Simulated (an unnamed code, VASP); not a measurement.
Two plane-wave programs on WSeS

INCAR

```
ALGO = Normal ; DIPOL = 0.5 0.5 0.373
EDIFF = 1E-7 ; ENCUT = 520
GGA = PS ; IDIPOL = 3
ISIF = 2 ; ISMEAR = 0
IVDW = 13 ; LASPH = T
LCHARG = F ; LDIPOL = T
LREAL = F ; LWAVE = F
NBANDS = 64 ; NELM = 100
PREC = Accurate ; SIGMA = 0.04
```

File KPOINTS:

```
k-points
0
Gamma
  6 6 1
```

Contents of POSCAR:

```
WSeS
1.0
    6.3242736569      0.0000000000      0.0000000000
   -3.1621368284      5.4769816474      0.0000000000
    0.0000000000      0.0000000000     24.3000000000
S W Se
4 4 4
Direct
    0.3333333333      0.1666666667      0.3072454236
    0.3333567158      0.6659870892      0.3072144426
    0.8326762139      0.1652991483      0.3072457570
    0.8340446454      0.6660004439      0.3072451695
    0.1659856961      0.3328930320      0.3709548872
    0.1676257619      0.8333524460      0.3709524180
    0.6666793907      0.3326478567      0.3709707680
    0.6664537343      0.8317274719      0.3709533717
    0.3331333984      0.1672671320      0.4417259451
    0.3333635230      0.6659919612      0.4420256243
    0.8320680664      0.1645018733      0.4417300215
    0.8348460818      0.6661930807      0.4417182510
```

Input for the unnamed code:

```yaml
crystal:
  lattice:
    - [6.3242736569, 0.0, 0.0]
    - [-3.1621368284, 5.4769816474, 0.0]
    - [0.0, 0.0, 24.3]
  atoms:
    - { symbol: S, position: [0.3333333333, 0.1666666667, 0.3072454236] }
    - { symbol: S, position: [0.3333567158, 0.6659870892, 0.3072144426] }
    - { symbol: S, position: [0.8326762139, 0.1652991483, 0.307245757] }
    - { symbol: S, position: [0.8340446454, 0.6660004439, 0.3072451695] }
    - { symbol: W, position: [0.1659856961, 0.332893032, 0.3709548872] }
    - { symbol: W, position: [0.1676257619, 0.833352446, 0.370952418] }
    - { symbol: W, position: [0.6666793907, 0.3326478567, 0.370970768] }
    - { symbol: W, position: [0.6664537343, 0.8317274719, 0.3709533717] }
    - { symbol: Se, position: [0.3331333984, 0.167267132, 0.4417259451] }
    - { symbol: Se, position: [0.333363523, 0.6659919612, 0.4420256243] }
    - { symbol: Se, position: [0.8320680664, 0.1645018733, 0.4417300215] }
    - { symbol: Se, position: [0.8348460818, 0.6661930807, 0.441718251] }
basis:
  ecutwfc: 420
kpoints:
  mp_grid: { grid: [6, 6, 1] }
hamiltonian:
  xc: pbesol
  dispersion: d4
scf:
  occupations: { method: gaussian, width: 0.04 }
  n_extra_bands: 10
  max_iter: 160
output:
  forces: true
  eigenvalues: true
  write_density: true
  write_potential: true
  elf: true
  volumetric_format: npy
efield:
  axis: 3
  dipole_correction: true
```

Alike in both runs: task single point; functional PBEsol; dispersion D4; k mesh 6 × 6 × 1; occupations gaussian, width 0.04 eV; no spin polarisation.

|  | VASP | unnamed code |
| --- | --- | --- |
| version | VASP 6.6.1 | unnamed code |
| potentials or method | VASP PAW PBE potentials, release 64 (S, W_sv, Se) | scalar-relativistic, plane waves, PAW |
| plane-wave cutoff (eV) | 520 | 420 |
| valence electrons in the cell | 104 | 144 |

The unnamed code gave:

* gap on the k mesh at the Fermi level (eV): 1.75
* least direct gap on the mesh (eV): 1.75
* rms of the force components (eV/Å): 0.022

Question: Estimate VASP's values.

Answer: gap on the k mesh at the Fermi level (eV): 1.75; least direct gap on the mesh (eV): 1.75; rms of the force components (eV/Å): 0.034.

VASP's potentials were made for PBE, not for PBEsol. Atom by atom the forces differ by 0.027 eV/Å (rms over components). VASP's potentials hold 104 valence electrons a cell and the unnamed code's 144, so a difference there can come from the potentials and not from the codes. The unnamed code's warnings: near symmetry operation missed by atoms, symmetry narrowed to a group.

Spin-orbit coupling is off throughout.

How long it took:

|  | unnamed code | VASP |
| --- | --- | --- |
| wall time | 15 s | not given |
| run on | 8 threads | 1 core |
| processor | Intel Xeon 6975P-C (Granite Rapids) | Intel Xeon Platinum 8259CL (Skylake/Cascade Lake) |
| launch command | `dft run input.yaml --threads 8 --pin off --max-ram 20480MiB --backend cpu --events-out ev --progress --plain --runs-dir out` | `mpirun -np 1 vasp_std > vasp.out` |

Each time is that of a single run on a shared host, so it is rough. A run may also have computed things that aren't shown. The unnamed code was a development build.
